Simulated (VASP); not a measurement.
# Ge13H7 in VASP: single point with PBE

Aim: the single point of Ge13H7 with PBE.

Everything below comes from runs of VASP 6.6.1. Logs are shortened: lines on timing, memory, paths and dates and some standing lists are left out, and cuts for length are marked.

### 1 The cell of the first run

The cell holds a disordered packing, 20 atoms: a = 6.896 Å, b = 7.144 Å, c = 7.209 Å, α = 89.82°, β = 88.17°, γ = 85.76°.

### 2 Single point, PBE

INCAR reads:

```
  PREC = Accurate
  ENCUT = 520
  EDIFF = 1E-6
  ISMEAR = -1
  SIGMA = 0.1861
  LREAL = Auto
  LASPH = T
  NELM = 60
  ALGO = Normal
  ISIF = 2
  LWAVE = F
  LCHARG = F
  GGA = PE
  NBANDS = 110
```

KPOINTS reads:

```
Automatic mesh
0
Gamma
  4 3 3
```

POSCAR reads:

```
Ge13H7
1.0
    6.8906340000      0.2594100000      0.1123140000
    0.2594100000      7.1389950000      0.0092880000
    0.1123140000      0.0092880000      7.2079550000
H Ge
7 13
Direct
    0.1624994579      0.5239120730      0.8385066868
    0.2099898550      0.0241644275      0.3070928588
    0.7848432374      0.8417220007      0.1378578909
    0.6751519941      0.2494743504      0.0444628418
    0.3964160577      0.9357777794      0.7698817120
    0.2499089420      0.1727400364      0.6075352414
    0.6748303835      0.8831445093      0.1180793228
    0.0497221925      0.3328343843      0.9839611540
    0.4341558955      0.1571191920      0.9753215167
    0.0631356480      0.2808511941      0.5686048803
    0.9264306265      0.4967835866      0.2990004147
    0.5533071233      0.7680268804      0.3353337635
    0.7966889427      0.8275513547      0.7096722415
    0.6930095028      0.5104744529      0.9974861462
    0.2306064550      0.8999716001      0.0945130440
    0.7041544921      0.2462688333      0.3881239165
    0.9425477882      0.9691360334      0.4107479117
    0.4855979692      0.3119132770      0.6808770934
    0.3613474154      0.4573163613      0.2058933722
    0.2776679778      0.8095366436      0.6439691903
```

Potentials or basis: VASP PAW PBE potentials, release 64 (H, Ge_d).

Launch:

```
$ cat potpaw_PBE.64/H/POTCAR potpaw_PBE.64/Ge_d/POTCAR > POTCAR
$ mpirun -np 1 vasp_std > vasp.out
```

OUTCAR:

```text
PREC = Accurate
   ENCUT = 520
   EDIFF = 1E-6
   ISMEAR = -1
   LREAL = Auto
   LASPH = T
   NELM = 60
   ISIF = 2
   GGA = PE

 ion  position               nearest neighbor table
   1  0.162  0.524  0.839-
   2  0.210  0.024  0.307-  15 1.77
   3  0.785  0.842  0.138-   7 0.81
   4  0.675  0.249  0.044-
   5  0.396  0.936  0.770-  20 1.57
   6  0.250  0.173  0.608-  10 1.49
   7  0.675  0.883  0.118-   3 0.81
   8  0.050  0.333  0.984-  11 2.65  14 2.68   9 2.85  19 2.91
   9  0.434  0.157  0.975-  18 2.42  15 2.53  19 2.72   8 2.85
  10  0.063  0.281  0.569-   6 1.49  11 2.63  17 2.70  16 2.86
  11  0.926  0.497  0.299-  16 2.51  10 2.63   8 2.65  14 2.74
  12  0.553  0.768  0.335-  19 2.84  20 2.88
  13  0.797  0.828  0.710-  17 2.58
  14  0.693  0.510  0.997-   8 2.68  11 2.74  19 2.75
  15  0.231  0.900  0.095-   2 1.77   9 2.53
  16  0.704  0.246  0.388-  17 2.49  11 2.51  18 2.58  10 2.86
  17  0.943  0.969  0.411-  16 2.49  13 2.58  10 2.70
  18  0.486  0.312  0.681-   9 2.42  16 2.58
  19  0.361  0.457  0.206-   9 2.72  14 2.75  12 2.84   8 2.91
  20  0.278  0.810  0.644-   5 1.57  12 2.88

  LATTYP: Found a triclinic cell.
 ALAT       =     6.8964298666
 B/A-ratio  =     1.0358566270
 C/A-ratio  =     1.0452996848
 COS(alpha) =     0.0031533324
 COS(beta)  =     0.0318992444
 COS(gamma) =     0.0738939816

  Lattice vectors:

 A1 = (   6.8906340000,   0.2594100000,   0.1123140000)
 A2 = (   0.2594100000,   7.1389950000,   0.0092880000)
 A3 = (   0.1123140000,   0.0092880000,   7.2079550000)

Analysis of symmetry for initial positions (statically):
=====================================================================
 Subroutine PRICEL returns:
 Original cell was already a primitive cell.

 Routine SETGRP: Setting up the symmetry group for a
 triclinic supercell.

 Subroutine GETGRP returns: Found  1 space group operations
 (whereof  1 operations were pure point group operations)
 out of a pool of  2 trial point group operations.

The static configuration has the point symmetry C_1 .

Analysis of symmetry for dynamics (positions and initial velocities):
=====================================================================
 Subroutine PRICEL returns:
 Original cell was already a primitive cell.

 Routine SETGRP: Setting up the symmetry group for a
 triclinic supercell.
[... 136 lines left out ...]
   LREAL  =      T    real-space projection
   EDIFFG = 0.1E-04   stopping-criterion for IOM
   NSW    =      0    number of steps for IOM
   IBRION =     -1    ionic relax: 0-MD 1-quasi-New 2-CG
   NFREE  =      0    steps in history (QN), initial steepest desc. (CG)
   ISIF   =      2    stress and relaxation
   ISYM   =      2    0-nonsym 1-usesym 2-fastsym
   POTIM  = 0.5000    time-step for ionic-motion
   TEBEG  =    0.0;   TEEND  =   0.0 temperature during run
   PSTRESS=    0.0 pullay stress
   NELECT =     189.0000    total number of electrons
   NUPDOWN=      -1.0000    fix difference up-down
   EMIN   =  10.00;   EMAX   =-10.00  energy-range for DOS
   EFERMI =   0.00;   METHOD = LEGACY
   ISMEAR =    -1;   SIGMA  =   0.19  broadening in eV -4-tet -1-fermi 0-gaus
   EFERMI_NEDOS =   21; number of points for ismear=-14 and -15
   IALGO  =     38    algorithm
   IMIX   =      4    mixing-type and parameters
     AMIX     =   0.40;   BMIX     =  1.00
     AMIX_MAG =   1.60;   BMIX_MAG =  1.00
  volume/ion in A,a.u.               =      17.70       119.45
  Fermi-wavevector in a.u.,A,eV,Ry     =   1.328091  2.509727 23.998288  1.763824
  Thomas-Fermi vector in A             =   2.457354
   LORBIT       =      0    0 simple, 1 ext, 2 COOP (PROOUT), +10 PAW based schemes
   GGA     = PE    functional components
   LHFCALC =     F    Hartree Fock is set to
   AEXX    =    0.0000 exact exchange contribution
   IVDW    =     0    specifies the selected vdW correction
   LEPSILON=     F    determine dielectric tensor
   LRPA    =     F    only Hartree local field effects (RPA)
 non-spin polarized calculation
  energy-cutoff  :      520.00
  volume of cell :      354.00
 maximum number of plane-waves:      9552
 NGX is ok and might be reduce to    54

 number of electron     189.0000019 magnetization

 Free energy of the ion-electron system (eV)
  ---------------------------------------------------
  ext. energy  EPLUGINS =         0.00000000
  ---------------------------------------------------
  free energy    TOTEN  =       -70.69115990 eV

  energy without entropy =      -69.81706915  energy(sigma->0) =      -70.25411452

 E-fermi :   3.7204     XC(G=0):  -9.6440

 val. band max:        3.7165663166   @ k =   0.2500   0.3333  -0.0000
 cond. band min:       3.7479903367   @ k =   0.2500   0.0000   0.0000
 fundamental gap:      0.0314240202
 Fermi energy:         3.7203584613

 k-point     1 :       0.0000    0.0000    0.0000
  band No.  band energies     occupation
      1     -21.3001      2.00000
      2     -21.2991      2.00000
      3     -21.2527      2.00000
      4     -21.2416      2.00000
      5     -21.2357      2.00000
      6     -21.1431      2.00000
[... 2060 lines left out ...]
    105       6.2596      0.00000
    106       6.5386      0.00000
 [bands above 106 left out]

------------------------ aborting loop because EDIFF is reached ----------------------------------------

  FORCE on cell =-STRESS in cart. coord.  units (eV):
  Direction    XX          YY          ZZ          XY          YZ          ZX
  --------------------------------------------------------------------------------------
  -------------------------------------------------------------------------------------
  Total       -0.0104428     -0.2019228      0.4721174     -0.4137375      0.0387831      0.6347134
  in kB       -0.0472633     -0.9138875      2.1367677     -1.8725447      0.1755296      2.8726647
  external PRESSURE =       0.3918723 kB  Pullay stress =       0.0000000 kB

 VOLUME and BASIS-vectors are now :
 -----------------------------------------------------------------------------
  energy-cutoff  :      520.00
  volume of cell :      354.00
      direct lattice vectors                 reciprocal lattice vectors
     6.890634000  0.259410000  0.112314000     0.145360072 -0.005279018 -0.002258191
     0.259410000  7.138995000  0.009288000    -0.005279018  0.140267691 -0.000098488
     0.112314000  0.009288000  7.207955000    -0.002258191 -0.000098488  0.138770919

 POSITION                                       TOTAL-FORCE (eV/Angst)
 -----------------------------------------------------------------------------------
      1.34981      3.79015      6.06704        -0.309740     -0.530063      0.595065
      1.48772      0.22984      2.23732        -0.018894     -0.160727     -0.213951
      5.64190      6.21393      1.08964        -0.066418      0.402756     -0.422554
      4.72194      1.95655      0.39863        -0.147683     -0.059493     -0.273734
      3.06078      6.79050      5.60249         0.467288      0.393295      0.504380
      1.83508      1.30366      4.40876         2.369070     -1.130780      0.325457
[... 12 lines left out ...]
      2.63167      3.36043      1.52890        -0.036950      0.300478      0.315331
      2.19564      5.85729      4.68041        -0.609628     -1.153365     -0.721094
 -----------------------------------------------------------------------------------
    total drift:                               -0.000513     -0.000350      0.004496

  FREE ENERGIE OF THE ION-ELECTRON SYSTEM (eV)
  ---------------------------------------------------
  free  energy   TOTEN  =       -70.6911599039 eV

  energy  without entropy=      -69.8170691450  energy(sigma->0) =      -70.25411452
```

It took 14 min on 1 thread of AMD EPYC 9R45 (Zen 5), shared host; peak memory 0.63 GiB.

What came out:

```yaml
Free_energy: -70.6912 eV
Pressure: 0.0 GPa
Largest_force: 2.645 eV/Å
Band_gap_on_the_k_mesh: zero (an odd number of electrons rules out a gap without spin polarisation)
```

Forces on the atoms (eV/Å):
```
H   -0.310 -0.530  0.595
H   -0.019 -0.161 -0.214
H   -0.066  0.403 -0.423
H   -0.148 -0.059 -0.274
H    0.467  0.393  0.504
H    2.369 -1.131  0.325
H    0.705  0.158 -0.423
Ge   0.644  0.565 -1.279
Ge   0.647  0.118  0.738
Ge  -2.085  1.260  0.313
Ge   0.329  1.000  0.256
Ge  -0.977 -0.624  1.119
Ge  -0.023 -0.218 -0.092
Ge  -0.298 -0.255 -0.722
Ge  -0.191 -0.434  0.760
Ge  -1.057 -0.164 -0.213
Ge   0.482 -0.494  0.055
Ge   0.176  1.027 -0.620
Ge  -0.037  0.300  0.315
Ge  -0.610 -1.153 -0.721
```

Caveat: the atoms stand as in a frame of molecular dynamics; an odd number of electrons without spin polarisation forces a metal; a magnetic or distorted state may lie lower.

The gap in the log of VASP goes by the Fermi energy; the results here count the filled bands.